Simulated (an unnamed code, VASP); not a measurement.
**PtS2: VASP beside the unnamed code**

```
S Pt
1.0
     3.57531    0.00000    0.00000
    -1.78766    3.09631    0.00000
     0.00000    0.00000   28.72000
S Pt
2 1
Direct
  0.33333 0.66667 0.24379
  0.66667 0.33333 0.32933
  0.00000 0.00000 0.28656
```

Alike in both runs: functional PBE; k mesh 12 × 12 × 1; occupations gaussian, width 0.03 eV; no spin polarisation.

The unnamed code relaxed the structure, and its values are those at the end. VASP's run is a single point on that final structure, the one shown.

|  | VASP | unnamed code |
| --- | --- | --- |
| version | VASP 6.6.1 | unnamed code |
| potentials or method | VASP PAW PBE potentials, release 64 (S, Pt) | scalar-relativistic, plane waves, PAW |
| plane-wave cutoff (eV) | 400 | 420 |
| valence electrons in the cell | 22 | 30 |

```csv
,VASP,unnamed code,unnamed code less VASP
gap on the k mesh at the Fermi level (eV),1.77,1.77,-0.006
least direct gap on the mesh (eV),1.92,1.91,-0.006
rms of the force components (eV/Å),0.018,0.000,-0.0175
```

With one functional, cell and mesh, what is left measures potentials, basis and numerics. VASP's potentials hold 22 valence electrons a cell and the unnamed code's 30, so a difference there can come from the potentials and not from the codes. The unnamed code's warnings: slab cell height set, structure snapped to symmetry.

Neither program's run includes spin-orbit coupling.

Cost of the runs:

|  | VASP | unnamed code |
| --- | --- | --- |
| wall time | not given | 8.7 s |
| run on | 1 core | 4 threads |
| processor | Intel Xeon 8259CL | Intel Xeon 6975P-C (Granite Rapids) |
| launch command | `mpirun -np 1 vasp_std > vasp.out` | `dft run input.yaml --threads 4 --pin off --max-ram 12288MiB --backend cpu --events-out ev --progress --plain --runs-dir out` |

Each time is that of a single run on a host shared with other jobs, which can slow it. The unnamed code's time covers its whole relaxation, of 5 steps. The unnamed code was a development build.
